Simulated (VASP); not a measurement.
# RuICl in VASP: settings compared

The runs below take RuICl through single point, with PBE, r2SCAN.

All numbers are computed with VASP 6.6.1; they aren't measurements. Logs are shortened: lines on timing, memory, paths and dates and some standing lists are left out, and cuts for length are marked.

## (1) The cell of the first run

The cell holds a slab with vacuum, 3 atoms: a = 3.696 Å, b = 3.696 Å, c = 30.702 Å, α = 90.00°, β = 90.00°, γ = 120.00°.

## (2) Single point, PBE

Input file INCAR:

```
ALGO = Normal
DIPOL = 0.5 0.5 0.293
EDIFF = 1E-6
ENCUT = 520
GGA = PE
IDIPOL = 3
ISIF = 2
ISMEAR = 0
LASPH = T
LCHARG = F
LDIPOL = T
LREAL = F
LWAVE = F
NBANDS = 21
NELM = 80
PREC = Accurate
SIGMA = 0.01
```

Input file KPOINTS:

```
k-points
0
Gamma
  12 12 1
```

Input file POSCAR:

```
RuICl
1.0
    3.6962513057      0.0000000000      0.0000000000
   -1.8481256529      3.2010475295      0.0000000000
    0.0000000000      0.0000000000     30.7022789632
Ru Cl I
1 1 1
Direct
    0.3333333333      0.6666666667      0.2886886229
    0.6666666667      0.3333333333      0.3460196954
    0.6666666667      0.3333333333      0.2447052273
```

Potentials or basis: VASP PAW PBE potentials, release 64 (Ru_pv, Cl, I).

Command:

```console
cat potpaw_PBE.64/Ru_pv/POTCAR potpaw_PBE.64/Cl/POTCAR potpaw_PBE.64/I/POTCAR > POTCAR
mpirun -np 1 vasp_std > vasp.out
```

OUTCAR:

```text
EDIFF = 1E-6
   ENCUT = 520
   GGA = PE
   ISIF = 2
   ISMEAR = 0
   LASPH = T
   LREAL = F
   NELM = 80
   PREC = Accurate

 ion  position               nearest neighbor table
   1  0.333  0.667  0.289-   3 2.53   3 2.53   3 2.53   2 2.77   2 2.77   2 2.77
   2  0.667  0.333  0.346-   1 2.77   1 2.77   1 2.77   3 3.11
   3  0.667  0.333  0.245-   1 2.53   1 2.53   1 2.53   2 3.11

  LATTYP: Found a hexagonal cell.
 ALAT       =     3.6962513057
 C/A-ratio  =     8.3063288786

  Lattice vectors:

 A1 = (   3.6962513057,   0.0000000000,   0.0000000000)
 A2 = (  -1.8481256529,   3.2010475295,   0.0000000000)
 A3 = (   0.0000000000,   0.0000000000,  30.7022789632)

Analysis of symmetry for initial positions (statically):
=====================================================================
 Subroutine PRICEL returns:
 Original cell was already a primitive cell.

 Routine SETGRP: Setting up the symmetry group for a
 hexagonal supercell.

 Subroutine GETGRP returns: Found  6 space group operations
 (whereof  6 operations were pure point group operations)
 out of a pool of 24 trial point group operations.

The static configuration has the point symmetry C_3v.

Analysis of symmetry for dynamics (positions and initial velocities):
=====================================================================
 Subroutine PRICEL returns:
 Original cell was already a primitive cell.

 Routine SETGRP: Setting up the symmetry group for a
 hexagonal supercell.

 Subroutine GETGRP returns: Found  6 space group operations
 (whereof  6 operations were pure point group operations)
 out of a pool of 24 trial point group operations.

The dynamic configuration has the point symmetry C_3v.

 Subroutine INISYM returns: Found  6 space group operations
 (whereof  6 operations are pure point group operations),
 and found     1 'primitive' translations

----------------------------------------------------------------------------------------

                                     Primitive cell

  volume of cell :     363.2656

  direct lattice vectors                    reciprocal lattice vectors
     3.696251306  0.000000000  0.000000000     0.270544375  0.156198868  0.000000000
    -1.848125653  3.201047529  0.000000000     0.000000000  0.312397736  0.000000000
     0.000000000  0.000000000 30.702278963     0.000000000  0.000000000  0.032570872

  length of vectors
     3.696251306  3.696251306 30.702278963     0.312397736  0.312397736  0.032570872

  position of ions in fractional coordinates (direct lattice)
     0.333333333  0.666666667  0.288688623
     0.666666667  0.333333333  0.346019695
     0.666666667  0.333333333  0.244705227

  ion indices of the primitive-cell ions
   primitive index   ion index
                 1           1
                 2           2
                 3           3

----------------------------------------------------------------------------------------

 KPOINTS: k-points

Automatic generation of k-mesh.
 Grid dimensions read from file:
 generate k-points for:   12   12    1

 Generating k-lattice:

  Cartesian coordinates                     Fractional coordinates (reciprocal lattice)
     0.022545365  0.013016572  0.000000000     0.083333333  0.000000000  0.000000000
     0.000000000  0.026033145  0.000000000     0.000000000  0.083333333  0.000000000
     0.000000000  0.000000000  0.032570872     0.000000000  0.000000000  1.000000000

  Length of vectors
     0.026033145  0.026033145  0.032570872

  Shift w.r.t. Gamma in fractional coordinates (k-lattice)
     0.000000000  0.000000000  0.000000000

 Subroutine IBZKPT returns following result:
 ===========================================

 Found     19 irreducible k-points:

 Following reciprocal coordinates:
            Coordinates               Weight
  0.000000  0.000000  0.000000      1.000000
  0.083333 -0.000000  0.000000      6.000000
  0.166667  0.000000  0.000000      6.000000
  0.250000  0.000000  0.000000      6.000000
  0.333333 -0.000000  0.000000      6.000000
  0.416667 -0.000000  0.000000      6.000000
[... 11 lines left out ...]
  0.333333  0.250000  0.000000     12.000000
  0.333333  0.333333  0.000000      2.000000
   k-points           NKPTS =     19   k-points in BZ     NKDIM =     19   number of bands    NBANDS=     21
   number of dos      NEDOS =    301   number of ions     NIONS =      3
   total plane-waves  NPLWV = 188160
   dimension x,y,z NGX =    28 NGY =   28 NGZ =  240
   dimension x,y,z NGXF=    56 NGYF=   56 NGZF=  480
   ions per type =               1   1   1
   NGX,Y,Z   is equivalent  to a cutoff of  12.59, 12.59, 13.00 a.u.
   NGXF,Y,Z  is equivalent  to a cutoff of  25.19, 25.19, 25.99 a.u.
 SYSTEM =  unknown system
   PREC   = accura    normal or accurate (medium, high low for compatibility)
   ISTART =      0    job   : 0-new  1-cont  2-samecut
   ICHARG =      2    charge: 1-file 2-atom 10-const
   ISPIN  =      1    spin polarized calculation?
   LNONCOLLINEAR =      F non collinear calculations
   LSORBIT =      F    spin-orbit coupling
   LASPH  =      T    aspherical Exc in radial PAW
   ENCUT  =  520.0 eV  38.22 Ry    6.18 a.u.   6.87  6.87 57.09*2*pi/ulx,y,z
   NELM   =     80;   NELMIN=  2; NELMDL= -5     # of ELM steps
   EDIFF  = 0.1E-05   stopping-criterion for ELM
   LREAL  =      F    real-space projection
   EDIFFG = 0.1E-04   stopping-criterion for IOM
   NSW    =      0    number of steps for IOM
   IBRION =     -1    ionic relax: 0-MD 1-quasi-New 2-CG
   NFREE  =      0    steps in history (QN), initial steepest desc. (CG)
   ISIF   =      2    stress and relaxation
   ISYM   =      2    0-nonsym 1-usesym 2-fastsym
   POTIM  = 0.5000    time-step for ionic-motion
   TEBEG  =    0.0;   TEEND  =   0.0 temperature during run
   PSTRESS=    0.0 pullay stress
   NELECT =      28.0000    total number of electrons
   NUPDOWN=      -1.0000    fix difference up-down
   EMIN   =  10.00;   EMAX   =-10.00  energy-range for DOS
   EFERMI =   0.00;   METHOD = LEGACY
   ISMEAR =     0;   SIGMA  =   0.01  broadening in eV -4-tet -1-fermi 0-gaus
   EFERMI_NEDOS =   21; number of points for ismear=-14 and -15
   IALGO  =     38    algorithm
   IMIX   =      4    mixing-type and parameters
     AMIX     =   0.40;   BMIX     =  1.00
     AMIX_MAG =   1.60;   BMIX_MAG =  1.00
  volume/ion in A,a.u.               =     121.09       817.15
  Fermi-wavevector in a.u.,A,eV,Ry     =   0.696711  1.316593  6.604356  0.485406
  Thomas-Fermi vector in A             =   1.779837
   LORBIT       =      0    0 simple, 1 ext, 2 COOP (PROOUT), +10 PAW based schemes
   GGA     = PE    functional components
   LHFCALC =     F    Hartree Fock is set to
   AEXX    =    0.0000 exact exchange contribution
   IVDW    =     0    specifies the selected vdW correction
   LEPSILON=     F    determine dielectric tensor
   LRPA    =     F    only Hartree local field effects (RPA)
 non-spin polarized calculation
 Gauss-broadening in eV      SIGMA  =   0.01
  energy-cutoff  :      520.00
  volume of cell :      363.27
 maximum number of plane-waves:      9842
 NGX is ok and might be reduce to    28
   NGX = 13   NGY = 13   NGZ =115

 number of electron      27.9999994 magnetization

 dipolmoment           0.000000      0.000000      0.198748 electrons x Angstroem

 Free energy of the ion-electron system (eV)
  ---------------------------------------------------
  ext. energy  EPLUGINS =         0.00000000
  ---------------------------------------------------
  free energy    TOTEN  =       -11.72165071 eV

  energy without entropy =      -11.72165071  energy(sigma->0) =      -11.72165071

 E-fermi :  -2.6269     XC(G=0):  -2.3340

 val. band max:       -2.7823572520   @ k =   0.3333   0.3333   0.0000
 cond. band min:      -2.1614815113   @ k =   0.1667   0.1667   0.0000
 fundamental gap:      0.6208757406
 Fermi energy:        -2.6269346225

 k-point     1 :       0.0000    0.0000    0.0000
  band No.  band energies     occupation
      1     -45.2900      2.00000
      2     -45.0276      2.00000
      3     -45.0276      2.00000
      4     -18.3183      2.00000
      5     -17.3839      2.00000
      6      -8.9593      2.00000
[... 13 lines left out ...]
     20       1.8587      0.00000
     21       2.5910      0.00000

 k-point     2 :       0.0833   -0.0000    0.0000
  band No.  band energies     occupation
      1     -45.2896      2.00000
      2     -45.0298      2.00000
      3     -45.0281      2.00000
      4     -18.2687      2.00000
      5     -17.3627      2.00000
      6      -8.8959      2.00000
[... 13 lines left out ...]
     20       1.9658      0.00000
     21       2.9020      0.00000

 k-point     3 :       0.1667    0.0000    0.0000
  band No.  band energies     occupation
      1     -45.2884      2.00000
      2     -45.0359      2.00000
      3     -45.0295      2.00000
      4     -18.1301      2.00000
      5     -17.3024      2.00000
      6      -8.7307      2.00000
[... 13 lines left out ...]
     20       2.2923      0.00000
     21       3.2938      0.00000
[... 337 lines left out ...]
 k-point    18 :       0.3333    0.2500    0.0000
  band No.  band energies     occupation
      1     -45.2828      2.00000
      2     -45.0560      2.00000
      3     -45.0437      2.00000
      4     -17.4654      2.00000
      5     -16.9197      2.00000
      6      -9.1877      2.00000
[... 13 lines left out ...]
     20       4.5010      0.00000
     21       4.6510      0.00000

 k-point    19 :       0.3333    0.3333    0.0000
  band No.  band energies     occupation
      1     -45.2825      2.00000
      2     -45.0547      2.00000
      3     -45.0464      2.00000
      4     -17.4416      2.00000
      5     -16.8978      2.00000
      6      -9.0321      2.00000
[... 13 lines left out ...]
     20       4.5525      0.00000
     21       4.9462      0.00000

------------------------ aborting loop because EDIFF is reached ----------------------------------------

 vacuum level on the upper side and lower side of the slab       (xc-potential included)         1.488        -1.501

  FORCE on cell =-STRESS in cart. coord.  units (eV):
  Direction    XX          YY          ZZ          XY          YZ          ZX
  --------------------------------------------------------------------------------------
  -------------------------------------------------------------------------------------
  Total        0.4630214      0.4630214      0.2147159     -0.0000000      0.0000000     -0.0000000
  in kB        2.0421490      2.0421490      0.9470014     -0.0000000      0.0000000     -0.0000000
  external PRESSURE =       1.6770998 kB  Pullay stress =       0.0000000 kB

 VOLUME and BASIS-vectors are now :
 -----------------------------------------------------------------------------
  energy-cutoff  :      520.00
  volume of cell :      363.27
      direct lattice vectors                 reciprocal lattice vectors
     3.696251306  0.000000000  0.000000000     0.270544375  0.156198868  0.000000000
    -1.848125653  3.201047529  0.000000000     0.000000000  0.312397736  0.000000000
     0.000000000  0.000000000 30.702278963     0.000000000  0.000000000  0.032570872

 POSITION                                       TOTAL-FORCE (eV/Angst)
 -----------------------------------------------------------------------------------
     -0.00000      2.13403      8.86340         0.000000     -0.000000     -0.017791
      1.84813      1.06702     10.62359        -0.000000      0.000000      0.080707
      1.84813      1.06702      7.51301        -0.000000      0.000000     -0.062916
 -----------------------------------------------------------------------------------
    total drift:                                0.000000     -0.000000     -0.000123

  FREE ENERGIE OF THE ION-ELECTRON SYSTEM (eV)
  ---------------------------------------------------
  free  energy   TOTEN  =       -11.7216507089 eV

  energy  without entropy=      -11.7216507089  energy(sigma->0) =      -11.72165071

 vacuum level on the upper side and lower side of the slab         3.697         0.659
```

Run time: 3.9 min. Hardware: 1 thread of Intel Xeon Platinum 8559C (Emerald Rapids), shared host; peak memory 0.55 GiB.

Results:

| Property | Result |
| --- | --- |
| Free energy | -11.7217 eV |
| Largest force | 0.081 eV/Å |
| Band gap on the k mesh | 0.62 eV (least direct gap 0.78 eV) |

Forces in eV/Å, atoms in the order of the input:
```
Ru   0.000  0.000 -0.018
Cl   0.000  0.000  0.081
I    0.000  0.000 -0.063
```

Caveat: spin-orbit coupling is left out, which moves the levels of the heavy elements.

## (3) Single point, r2SCAN

POSCAR is that of step 2.

Input file INCAR.step1:

```
SYSTEM = RuICl
ALGO = Normal
DIPOL = 0.5 0.5 0.293
EDIFF = 1E-4
ENCUT = 520
GGA = PE
IDIPOL = 3
ISMEAR = 0
LASPH = .True.
LCHARG = .False.
LDIPOL = .True.
LREAL = .False.
LWAVE = .True.
NBANDS = 21
NELM = 60
PREC = Accurate
SIGMA = 0.01
```

Input file INCAR.step2:

```
SYSTEM = RuICl
ALGO = Normal
DIPOL = 0.5 0.5 0.293
EDIFF = 1E-7
ENCUT = 520
IDIPOL = 3
ISIF = 2
ISMEAR = 0
ISTART = 1
LASPH = .True.
LCHARG = .False.
LDIPOL = .True.
LMIXTAU = .True.
LREAL = .False.
LWAVE = .False.
METAGGA = R2SCAN
NBANDS = 21
NELM = 60
PREC = Accurate
SIGMA = 0.01
```

Input file KPOINTS:

```
k-points
0
Gamma
  12 12 1
  0 0 0
```

Potentials or basis: VASP PAW PBE potentials, release 64 (Ru_pv, Cl, I).

Command:

```console
cat potpaw_PBE.64/Ru_pv/POTCAR potpaw_PBE.64/Cl/POTCAR potpaw_PBE.64/I/POTCAR > POTCAR
cp INCAR.step1 INCAR
mpirun -np 1 vasp_std > vasp.out
cp INCAR.step2 INCAR
mpirun -np 1 vasp_std > vasp.out
```

Run time: 17 min. Hardware: 1 thread of Intel Xeon Platinum 8559C (Emerald Rapids), shared host; peak memory 0.57 GiB.

Results (log left out):

```
Free energy            : -55.4956 eV
Largest force          : 0.034 eV/Å
Band gap on the k mesh : 0.86 eV (least direct gap 0.99 eV)
```

Forces in eV/Å, atoms in the order of the input:
```
Ru   0.000  0.000 -0.034
Cl   0.000  0.000 -0.001
I    0.000  0.000  0.034
```

Levels at points of the mesh, in eV from the valence-band top:
```tsv
k point	band 10	band 11	band 12	band 13	band 14	band 15	band 16	band 17	band 18	band 19
(0.00, 0.00, 0.00)	-2.78	-2.53	-1.00	-0.49	-0.49	1.54	1.54	3.38	3.95	4.37
(0.50, 0.00, 0.00)	-2.81	-2.71	-1.70	-0.57	-0.52	0.98	1.44	3.98	5.51	7.07
```

Caveat: the PAW data sets were made with another functional, which shifts forces and pressure a little; spin-orbit coupling is left out, which moves the levels of the heavy elements.
